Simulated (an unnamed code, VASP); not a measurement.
# Ga2O3 in VASP and in the unnamed code

```
CELL_PARAMETERS angstrom
6.17040 -1.53320 0.00308
6.17040 1.53320 0.00308
-1.38836 0.00000 5.68244
ATOMIC_POSITIONS crystal
Ga 0.09055 0.09055 0.79516
Ga 0.90945 0.90945 0.20484
Ga 0.65895 0.65895 0.31338
Ga 0.34105 0.34105 0.68662
O 0.16575 0.16575 0.10890
O 0.83425 0.83425 0.89110
O 0.17308 0.17308 0.56251
O 0.82692 0.82692 0.43749
O 0.49616 0.49616 0.25540
O 0.50384 0.50384 0.74460
```

Alike in both runs: functional PBE; dispersion D3(BJ); k mesh 6 × 6 × 4; occupations gaussian, width 0.1 eV; no spin polarisation.

The unnamed code relaxed the structure, and its values are those at the end. VASP's run is a single point on that final structure, the one shown.

```csv
,VASP,unnamed code
version,VASP 6.6.1,unnamed code
potentials or method,"VASP PAW PBE potentials, release 64 (Ga_d, O)","scalar-relativistic, plane waves, PAW"
plane-wave cutoff (eV),600,420
valence electrons in the cell,88,88
```

The unnamed code gave:

```
gap on the k mesh at the Fermi level (eV) : 2.18
least direct gap on the mesh (eV)         : 2.19
pressure (GPa)                            : 0.2
rms of the force components (eV/Å)        : 0.008
```

Problem. What did VASP give for the same quantities?

Solution. gap on the k mesh at the Fermi level (eV): 2.16; least direct gap on the mesh (eV): 2.17; pressure (GPa): 0.5; rms of the force components (eV/Å): 0.013.

Cost of the runs:

- unnamed code: 13 s of wall time on 4 threads of an Intel Xeon 6975P-C (Granite Rapids), started by `dft run input.yaml --threads 4 --pin off --max-ram 12288MiB --backend cpu --events-out ev --progress --plain --runs-dir out`.

Each time is that of a single run on a host shared with other jobs, which can slow it. The unnamed code's time covers its whole relaxation, of 6 steps. The unnamed code was a development build. These times show the scale of the cost.
